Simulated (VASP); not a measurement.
GaN, 8 atoms in the cell. Symmetry: Pmm2, No. 25, orthorhombic system. The conventional cell has a = 3.180 Å, b = 3.180 Å, c = 13.496 Å, α = 90.00°, β = 90.00°, γ = 90.00°. Within 2.6 Å of Ga (site symmetry mm2) lie 4 N at 1.95 Å. Ga (site symmetry mm2) has 4 N at 1.95 Å within 2.6 Å. Ga (site symmetry mm2) has 4 N at 1.95 Å within 2.6 Å. Within 2.6 Å of Ga (site symmetry mm2) lie 2 N at 1.95 Å. Within 2.6 Å of N (site symmetry mm2) lie 4 Ga at 1.95 Å. N (site symmetry mm2) has 4 Ga at 1.95 Å within 2.6 Å. Within 2.6 Å of N (site symmetry mm2) lie 4 Ga at 1.95 Å. N (site symmetry mm2) has 2 Ga at 1.95 Å within 2.6 Å. 

```yaml
Program: VASP 6.6.1
Task: single point
Functional: r2SCAN
Potentials_or_basis: VASP PAW PBE potentials, release 64 (Ga_d, N)
Cutoff: 520 eV
k_mesh: 8 × 8 × 3
Occupations: gaussian, width 0.05 eV
Spin: no spin polarisation
Dipole_correction: no
Further_INCAR_settings: ALGO = Normal; EDIFF = 1e-06; NBANDS = 46
```

Potentials or basis: VASP PAW PBE potentials, release 64 (Ga_d, N).

Launch:

```bash
$ cat potpaw_PBE.64/Ga_d/POTCAR potpaw_PBE.64/N/POTCAR > POTCAR
$ cp INCAR.step1 INCAR
$ mpirun -np 1 vasp_std > vasp.out
$ cp INCAR.step2 INCAR
$ mpirun -np 1 vasp_std > vasp.out
```

Hardware: 1 thread of AMD EPYC 7R13, on a shared host.

Estimate the wall time of this run.

Run time: 35 min on 1 thread of AMD EPYC 7R13, with other jobs on the host, peak memory 0.36 GiB. Counts: k points 50.
